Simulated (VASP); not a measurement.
A run of VASP 6.6.1 is set up as follows.

The input INCAR:

```
PREC     = Accurate       # precision mode
ENCUT    = 520            # plane-wave cutoff, eV
EDIFF    = 1E-6           # SCF threshold, eV
ISMEAR   = 0              # smearing method
SIGMA    = 0.2            # smearing width, eV
LREAL    = False          # projectors in reciprocal space
LASPH    = True           # aspherical terms in the spheres
NELM     = 80             # most SCF steps
ALGO     = Normal         # electronic algorithm
ISIF     = 2              # what is computed and relaxed
LWAVE    = False          # write WAVECAR
LCHARG   = True           # write CHGCAR
GGA      = PE             # functional
LELF     = True           # ELF
LVHAR    = True         
NBANDS   = 30             # bands
```

File KPOINTS:

```
Automatic mesh
0
Gamma
  6 6 4
```

File POSCAR:

```
B
1.0
   -3.1273412466      0.0303740740      0.1176969452
    0.1143946162      0.0782004169     -3.1660439592
    0.0621730364     -7.8770286005      0.1490844359
B
12
Direct
    0.6273790180      0.1327609229      0.8110713120
    0.8868857483     -0.1365587167      0.2927212890
    0.1318134951      0.9544019139      0.7137701895
    0.3769728222      1.0641903703      0.1939474311
   -0.1510797080      0.6645564618      0.8714672637
    1.1268475296      0.3640359503      0.3608712665
    0.8872525162      0.4296234996      0.6466369431
    1.1046607017      0.5525597477      0.1317335911
    0.3666809215      0.8340431569      0.9617366205
    0.4242419359      0.6324449642      0.5336570879
    0.6039264871      0.3701335854      1.0317600374
    0.6144185323      0.1378081438      0.4506269679
```

Potentials or basis: VASP PAW PBE potentials, release 64 (B).

The run is started by

```sh
$ cat potpaw_PBE.64/B/POTCAR > POTCAR
$ mpirun -np 1 vasp_std > vasp.out
```

Task: What does it give for the pressure?

Result: 0.0 GPa.

Task: Predict the largest force.

Result: 0.012 eV/Å.

Task: Estimate the band gap on the k mesh.

Result: Zero (bands 18 and 19 overlap by 2.70 eV).

Forces on the atoms (eV/Å):
```
B    0.004  0.005 -0.004
B    0.006  0.004 -0.005
B    0.000  0.004 -0.001
B   -0.004  0.001  0.002
B   -0.005 -0.010  0.002
B    0.003 -0.003  0.003
B   -0.001  0.001  0.005
B   -0.003  0.012 -0.002
B    0.003 -0.007  0.002
B    0.001 -0.001 -0.006
B    0.003 -0.002  0.002
B   -0.009 -0.004  0.001
```

Cost: the PBE single point behind this (12 atoms in its input) took 96 s of wall time on one MPI rank of AMD EPYC 9R45 (Zen 5). The host was shared with other jobs, which can slow a run.
